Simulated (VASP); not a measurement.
# Si16C17 (a cell with a defect) in VASP: single point with PBE0

Aim: the single point of Si16C17 (a cell with a defect) with PBE0.

Everything below comes from runs of VASP 6.6.1. Logs are shortened: lines on timing, memory, paths and dates and some standing lists are left out, and cuts for length are marked.

### Step 1. The cell of the first run

The cell holds a defect, 33 atoms: a = 7.586 Å, b = 7.586 Å, c = 7.586 Å, α = 109.47°, β = 109.47°, γ = 109.47°.

### Step 2. Single point, PBE0

POSCAR

```
Si16C17
1.0
   -4.3797050000      4.3797050000     -4.3797050000
    4.3797050000      4.3797050000      4.3797050000
    4.3797050000     -4.3797050000     -4.3797050000
Si C
16 17
Direct
   -0.0061520000     -0.0020797600      0.7454668300
   -0.0123227800      0.2597586400      0.5083579000
   -0.0221754600      0.4959422000      0.2560768000
   -0.0161124200      0.7330438500     -0.0108698800
    0.2414159800     -0.0276520600      0.4766906000
    0.2431876600      0.1485113200      0.2282850700
    0.2437160500      0.5037114500      0.0081488900
    0.2426901900      0.7548688600      0.7509119000
    0.5045438200     -0.0054500300      0.2519233400
    0.4930360600      0.2497340900     -0.0079933200
    0.5042269100      0.5157998200      0.7642317400
    0.5116984900      0.7702242300      0.5197829000
    0.7572709800      0.0118927600      0.0116149500
    0.7421225300      0.2504736000      0.7520509600
    0.7383662300      0.5019010000      0.5018163800
    0.7375915400      0.7473940300      0.2503571800
   -0.0174443400     -0.0263723100     -0.0201817200
   -0.0040556000      0.2531703100      0.7598321300
   -0.0129862100      0.5093941500      0.5117058100
   -0.0235099900      0.7372393900      0.2383399300
    0.2429615400      0.0062658800      0.7370917400
    0.2440389600      0.3139907600      0.4964196400
    0.2519408500      0.5327389300      0.2747115800
    0.2468297200      0.7522785100      0.0053383500
    0.5035747800      0.0046140900      0.5027966900
    0.5033938200      0.2416693800      0.2430537600
    0.4865327600      0.4982331000      0.0018607600
    0.5003041100      0.7639454500      0.7648889200
    0.7554275400      0.0035297600      0.2580786800
    0.7445578300      0.2514340700     -0.0013786400
    0.7346945400      0.4922074500      0.7446685300
    0.7427908500      0.7493767400      0.5004127600
    0.1780393200      0.3674786200      0.3285751100
```

INCAR.step1

```
PREC = Accurate
ENCUT = 520
EDIFF = 1E-5
ISMEAR = -1
SIGMA = 0.01
LREAL = Auto
LASPH = T
NELM = 120
ALGO = Normal
ISIF = 2
LWAVE = T
LCHARG = F
GGA = PE
NBANDS = 88
GGA_COMPAT = F
```

INCAR.step2

```
PREC = Accurate
ENCUT = 520
EDIFF = 1E-6
ISMEAR = -1
SIGMA = 0.01
LREAL = Auto
LASPH = T
NELM = 120
ALGO = Normal
ISIF = 2
LWAVE = F
LCHARG = F
GGA = PE
LHFCALC = T
AEXX = 0.25
PRECFOCK = Fast
ISTART = 1
NBANDS = 88
GGA_COMPAT = F
```

KPOINTS

```
regular mesh
0
Gamma
  1 1 1
```

Potentials or basis: VASP PAW PBE potentials, release 64 (Si, C).

Run with:

```
cat potpaw_PBE.64/Si/POTCAR potpaw_PBE.64/C/POTCAR > POTCAR
cp INCAR.step1 INCAR
mpirun -np 1 vasp_gam > vasp.out
cp INCAR.step2 INCAR
mpirun -np 1 vasp_gam > vasp.out
```

OUTCAR:

```text
PREC = Accurate
   ENCUT = 520
   EDIFF = 1E-6
   ISMEAR = -1
   LREAL = Auto
   LASPH = T
   NELM = 120
   ISIF = 2
   GGA = PE
   LHFCALC = T
   AEXX = 0.25
   PRECFOCK = Fast
   ISTART = 1

 ion  position               nearest neighbor table
   1  0.994  0.998  0.745-  17 1.87  32 1.88  21 1.89  18 1.90  12 2.99   8 3.05  16 3.07  15 3.07
                             6 3.07  10 3.09   2 3.09  13 3.12  14 3.12   7 3.13
   2  0.988  0.260  0.508-  29 1.87  19 1.89  22 1.89  18 1.91  33 2.43   9 3.00   3 3.03  14 3.03
                            15 3.04   8 3.07  13 3.08   1 3.09   7 3.10
   3  0.978  0.496  0.256-  30 1.87  20 1.88  19 1.88  23 1.95  33 2.08   5 2.96  13 3.00  15 3.01
                            10 3.01   2 3.03  16 3.05   8 3.07  14 3.12   4 3.13
   4  0.984  0.733  0.989-  17 1.85  31 1.86  20 1.90  24 1.91   6 2.60  11 2.98  14 2.99  15 3.02
                             5 3.02   7 3.03   8 3.08   3 3.13  13 3.14  16 3.14
   5  0.241  0.972  0.477-  25 1.85  20 1.88  21 1.90  22 2.54   6 2.65  12 2.94   3 2.96   4 3.02
                             9 3.03   8 3.06  14 3.11  16 3.13
   6  0.243  0.149  0.228-  26 1.81  17 1.82  33 1.88  22 2.00   4 2.60   9 2.60   5 2.65   1 3.07
                            10 3.10  13 3.11
   7  0.244  0.504  0.008-  27 1.87  24 1.89  18 1.89  23 1.94   4 3.03   9 3.04  16 3.06   2 3.10
                            14 3.11  10 3.12  11 3.13   1 3.13
   8  0.243  0.755  0.751-  19 1.87  28 1.90  24 1.93  21 1.94   1 3.05   5 3.06  10 3.07   2 3.07
                             3 3.07   4 3.08  12 3.10  11 3.10   9 3.11  15 3.12
   9  0.505  0.995  0.252-  29 1.87  25 1.88  24 1.89  26 1.90   6 2.60  16 2.97   2 3.00   5 3.03
                             7 3.04  12 3.05  13 3.06  14 3.10   8 3.11  15 3.15
  10  0.493  0.250  0.992-  27 1.88  30 1.89  21 1.89  26 1.90   3 3.01  14 3.03  11 3.06   8 3.07
                            16 3.08   1 3.09   6 3.10  13 3.11   7 3.12
  11  0.504  0.516  0.764-  31 1.86  28 1.89  27 1.90  22 1.90   4 2.98  16 3.01  10 3.06  13 3.07
                            15 3.08  12 3.09   8 3.10  14 3.12   7 3.13
  12  0.512  0.770  0.520-  25 1.84  32 1.86  23 1.88  28 1.91   5 2.94  14 2.98   1 2.99  13 3.05
                             9 3.05  15 3.07  16 3.07  11 3.09   8 3.10
  13  0.757  0.012  0.012-  30 1.88  29 1.90  28 1.90  17 1.90   3 3.00  12 3.05   9 3.06  11 3.07
                             2 3.08  14 3.09   6 3.11  10 3.11   1 3.12  16 3.12   4 3.14
  14  0.742  0.250  0.752-  25 1.86  30 1.86  31 1.87  18 1.90  12 2.98   4 2.99  10 3.03   2 3.03
                            13 3.09   9 3.10   7 3.11  15 3.11   5 3.11  11 3.12   1 3.12   3 3.12
  15  0.738  0.502  0.502-  19 1.84  32 1.87  31 1.88  26 1.91   3 3.01   4 3.02   2 3.04  12 3.07
                             1 3.07  11 3.08  16 3.08  14 3.11   8 3.12   9 3.15
  16  0.738  0.747  0.250-  20 1.87  32 1.88  29 1.88  27 1.89   9 2.97  11 3.01   3 3.05   7 3.06
                             1 3.07  12 3.07  15 3.08  10 3.08  13 3.12   5 3.13   4 3.14
  17  0.983  0.974  0.980-   6 1.82   4 1.85   1 1.87  13 1.90
  18  0.996  0.253  0.760-   7 1.89   1 1.90  14 1.90   2 1.91
  19  0.987  0.509  0.512-  15 1.84   8 1.87   3 1.88   2 1.89
  20  0.976  0.737  0.238-  16 1.87   5 1.88   3 1.88   4 1.90
  21  0.243  0.006  0.737-   1 1.89  10 1.89   5 1.90   8 1.94
  22  0.244  0.314  0.496-  33 1.45   2 1.89  11 1.90   6 2.00   5 2.54
  23  0.252  0.533  0.275-  33 1.44  12 1.88   7 1.94   3 1.95
  24  0.247  0.752  0.005-   7 1.89   9 1.89   4 1.91   8 1.93
  25  0.504  0.005  0.503-  12 1.84   5 1.85  14 1.86   9 1.88
  26  0.503  0.242  0.243-   6 1.81   9 1.90  10 1.90  15 1.91
  27  0.487  0.498  0.002-   7 1.87  10 1.88  16 1.89  11 1.90
  28  0.500  0.764  0.765-  11 1.89   8 1.90  13 1.90  12 1.91
  29  0.755  0.004  0.258-   9 1.87   2 1.87  16 1.88  13 1.90
  30  0.745  0.251  0.999-  14 1.86   3 1.87  13 1.88  10 1.89
  31  0.735  0.492  0.745-   4 1.86  11 1.86  14 1.87  15 1.88
  32  0.743  0.749  0.500-  12 1.86  15 1.87  16 1.88   1 1.88
  33  0.178  0.367  0.329-  23 1.44  22 1.45   6 1.88   3 2.08   2 2.43

  LATTYP: Found a body centered cubic cell.
 ALAT       =     8.7594100000

  Lattice vectors:

 A1 = (  -4.3797050000,   4.3797050000,  -4.3797050000)
 A2 = (   4.3797050000,   4.3797050000,   4.3797050000)
 A3 = (   4.3797050000,  -4.3797050000,  -4.3797050000)

Analysis of symmetry for initial positions (statically):
=====================================================================
 Subroutine PRICEL returns:
 Original cell was already a primitive cell.

 Routine SETGRP: Setting up the symmetry group for a
 body centered cubic supercell.

 Subroutine GETGRP returns: Found  1 space group operations
 (whereof  1 operations were pure point group operations)
 out of a pool of 48 trial point group operations.

The static configuration has the point symmetry C_1 .

Analysis of symmetry for dynamics (positions and initial velocities):
=====================================================================
 Subroutine PRICEL returns:
 Original cell was already a primitive cell.

 Routine SETGRP: Setting up the symmetry group for a
 body centered cubic supercell.

 Subroutine GETGRP returns: Found  1 space group operations
 (whereof  1 operations were pure point group operations)
 out of a pool of 48 trial point group operations.

The dynamic configuration has the point symmetry C_1 .

 Subroutine INISYM returns: Found  1 space group operations
 (whereof  1 operations are pure point group operations),
 and found     1 'primitive' translations
[... 99 lines left out ...]
     0.114162940  0.000000000 -0.114162940     0.000000000  0.000000000  1.000000000

  Length of vectors
     0.161450778  0.161450778  0.161450778

  Shift w.r.t. Gamma in fractional coordinates (k-lattice)
     0.000000000  0.000000000  0.000000000

 Subroutine IBZKPT returns following result:
 ===========================================

 Found      1 irreducible k-points:

 Following reciprocal coordinates:
            Coordinates               Weight
  0.000000  0.000000  0.000000      1.000000
   k-points           NKPTS =      1   k-points in BZ     NKDIM =      1   number of bands    NBANDS=     88
   number of dos      NEDOS =    301   number of ions     NIONS =     33
   total plane-waves  NPLWV = 175616
   dimension x,y,z NGX =    56 NGY =   56 NGZ =   56
   dimension x,y,z NGXF=   112 NGYF=  112 NGZF=  112
   ions per type =              16  17
   NGX,Y,Z   is equivalent  to a cutoff of  12.27, 12.27, 12.27 a.u.
   NGXF,Y,Z  is equivalent  to a cutoff of  24.55, 24.55, 24.55 a.u.
 SYSTEM =  unknown system
   PREC   = accura    normal or accurate (medium, high low for compatibility)
   ISTART =      1    job   : 0-new  1-cont  2-samecut
   ICHARG =      0    charge: 1-file 2-atom 10-const
   ISPIN  =      1    spin polarized calculation?
   LNONCOLLINEAR =      F non collinear calculations
   LSORBIT =      F    spin-orbit coupling
   LASPH  =      T    aspherical Exc in radial PAW
   ENCUT  =  520.0 eV  38.22 Ry    6.18 a.u.  14.10 14.10 14.10*2*pi/ulx,y,z
   NELM   =    120;   NELMIN=  2; NELMDL=  0     # of ELM steps
   EDIFF  = 0.1E-05   stopping-criterion for ELM
   LREAL  =      T    real-space projection
   EDIFFG = 0.1E-04   stopping-criterion for IOM
   NSW    =      0    number of steps for IOM
   IBRION =     -1    ionic relax: 0-MD 1-quasi-New 2-CG
   NFREE  =      0    steps in history (QN), initial steepest desc. (CG)
   ISIF   =      2    stress and relaxation
   ISYM   =      3    0-nonsym 1-usesym 2-fastsym
   POTIM  = 0.5000    time-step for ionic-motion
   TEBEG  =    0.0;   TEEND  =   0.0 temperature during run
   PSTRESS=    0.0 pullay stress
   NELECT =     132.0000    total number of electrons
   NUPDOWN=      -1.0000    fix difference up-down
   EMIN   =  10.00;   EMAX   =-10.00  energy-range for DOS
   EFERMI =   0.00;   METHOD = LEGACY
   ISMEAR =    -1;   SIGMA  =   0.01  broadening in eV -4-tet -1-fermi 0-gaus
   EFERMI_NEDOS =   21; number of points for ismear=-14 and -15
   IALGO  =     38    algorithm
   IMIX   =      1    mixing-type and parameters
     AMIX     =   0.40;   BMIX     =  1.00
     AMIX_MAG =   1.60;   BMIX_MAG =  1.00
  volume/ion in A,a.u.               =      10.18        68.72
  Fermi-wavevector in a.u.,A,eV,Ry     =   1.198951  2.265688 19.558137  1.437483
  Thomas-Fermi vector in A             =   2.334826
   LORBIT       =      0    0 simple, 1 ext, 2 COOP (PROOUT), +10 PAW based schemes
   GGA     = PE    functional components
   LHFCALC =     T    Hartree Fock is set to
   PRECFOCK=fast      Normal, Fast or Accurate (Low or Medium for compatibility)
   ENCUT4O =  -1.0   cutoff for four orbital integrals eV
   NKREDX  =     1    reduce k-point grid by
   NKREDY  =     1    reduce k-point grid by
   NKREDZ  =     1    reduce k-point grid by
   AEXX    =    0.2500 exact exchange contribution
   HFSCREEN=    0.0000 screening length (either q_TF or 0.3 A-1)
   HFSCREENC=   0.0000 screening length for correlation (either q_TF or 0.3 A-1)
   ENCUTFOCK=  -1.0 apply spherical cutoff to Coloumb kernel
   IVDW    =     0    specifies the selected vdW correction
   LEPSILON=     F    determine dielectric tensor
   LRPA    =     F    only Hartree local field effects (RPA)
 non-spin polarized calculation
  energy-cutoff  :      520.00
  volume of cell :      336.04
 maximum number of plane-waves:      4475
  NGX = 30; NGY = 30; NGZ = 30

 number of electron     132.0000001 magnetization

 Free energy of the ion-electron system (eV)
  ---------------------------------------------------
  ext. energy  EPLUGINS =         0.00000000
  ---------------------------------------------------
  free energy    TOTEN  =      -300.27442952 eV

  energy without entropy =     -300.27442952  energy(sigma->0) =     -300.27442952

 E-fermi :   7.9942     XC(G=0):  -8.9867

 val. band max:        7.6801919980   @ k =   0.0000   0.0000   0.0000
 cond. band min:       9.9484706989   @ k =   0.0000   0.0000   0.0000
 fundamental gap:      2.2682787009
 Fermi energy:         7.9941811014

 k-point     1 :       0.0000    0.0000    0.0000
  band No.  band energies     occupation
      1     -11.0379      2.00000
      2      -9.1620      2.00000
      3      -7.7126      2.00000
      4      -7.0916      2.00000
      5      -6.9443      2.00000
      6      -6.7828      2.00000
[... 70 lines left out ...]
     77      14.3361      0.00000
     78      14.3929      0.00000
 [bands above 78 left out]

------------------------ aborting loop because EDIFF is reached ----------------------------------------

  FORCE on cell =-STRESS in cart. coord.  units (eV):
  Direction    XX          YY          ZZ          XY          YZ          ZX
  --------------------------------------------------------------------------------------
  -------------------------------------------------------------------------------------
  Total       10.2758392     -5.9091916     -4.6966316      8.1864258     -7.8026178     10.2016305
  in kB       48.9929187    -28.1737130    -22.3924964     39.0310598    -37.2011484     48.6391083
  external PRESSURE =      -0.5244302 kB  Pullay stress =       0.0000000 kB

 VOLUME and BASIS-vectors are now :
 -----------------------------------------------------------------------------
  energy-cutoff  :      520.00
  volume of cell :      336.04
      direct lattice vectors                 reciprocal lattice vectors
    -4.379705000  4.379705000 -4.379705000     0.000000000  0.114162940 -0.114162940
     4.379705000  4.379705000  4.379705000     0.114162940  0.114162940  0.000000000
     4.379705000 -4.379705000 -4.379705000     0.114162940  0.000000000 -0.114162940

 POSITION                                       TOTAL-FORCE (eV/Angst)
 -----------------------------------------------------------------------------------
      3.28276      5.45843     -3.24709        -0.021497     -0.007916      0.002376
     -0.96161      3.23694     -5.41453        -0.114989      0.062532      0.053625
     -0.98896      5.33312     -3.23204        -0.121120      0.096881     -0.103582
      3.23348      3.18756     -5.43072         0.016236     -0.038847      0.026358
      5.28903      3.22816      1.11350        -0.120158     -0.027940      0.030358
      0.58517      0.71570     -1.41448         0.260448      0.044805      0.100529
[... 25 lines left out ...]
      2.22050      4.34359     -2.16282         0.025260     -0.010012     -0.005112
      2.26875      0.95015     -0.60937        -0.052962     -0.120868     -0.090769
 -----------------------------------------------------------------------------------
    total drift:                               -0.017024      0.013884      0.011891

  FREE ENERGIE OF THE ION-ELECTRON SYSTEM (eV)
  ---------------------------------------------------
  free  energy   TOTEN  =      -300.2744295167 eV

  energy  without entropy=     -300.2744295167  energy(sigma->0) =     -300.27442952
```

Run time: 4.6 min. Hardware: 1 thread of Intel Xeon 8481C, shared host; peak memory 0.46 GiB.

Results:

```
Free energy            : -300.2744 eV
Pressure               : -0.1 GPa
Largest force          : 0.283 eV/Å
Band gap on the k mesh : 2.27 eV
```

Forces on the atoms (eV/Å):
```
Si  -0.021 -0.008  0.002
Si  -0.115  0.063  0.054
Si  -0.121  0.097 -0.104
Si   0.016 -0.039  0.026
Si  -0.120 -0.028  0.030
Si   0.260  0.045  0.101
Si   0.050 -0.085 -0.043
Si  -0.019  0.020 -0.013
Si  -0.006  0.066 -0.026
Si  -0.025 -0.002 -0.052
Si  -0.038  0.041  0.104
Si  -0.056 -0.114  0.116
Si   0.055 -0.005  0.015
Si   0.018 -0.008  0.001
Si   0.022 -0.010 -0.026
Si  -0.003  0.083 -0.044
C   -0.092 -0.007 -0.102
C   -0.012  0.024  0.035
C    0.037 -0.028  0.000
C    0.024 -0.050  0.010
C    0.022 -0.004 -0.016
C    0.072  0.042  0.082
C    0.064  0.117  0.010
C    0.015 -0.022  0.011
C   -0.026  0.024 -0.078
C    0.014 -0.080  0.001
C   -0.006  0.043 -0.014
C   -0.030  0.049 -0.041
C    0.025 -0.064  0.065
C    0.011 -0.048  0.019
C    0.012  0.018 -0.030
C    0.025 -0.010 -0.005
C   -0.053 -0.121 -0.091
```

Caveat: the k points lie up to 1.01 Å⁻¹ apart; the PAW data sets were made with another functional, which shifts forces and pressure a little.
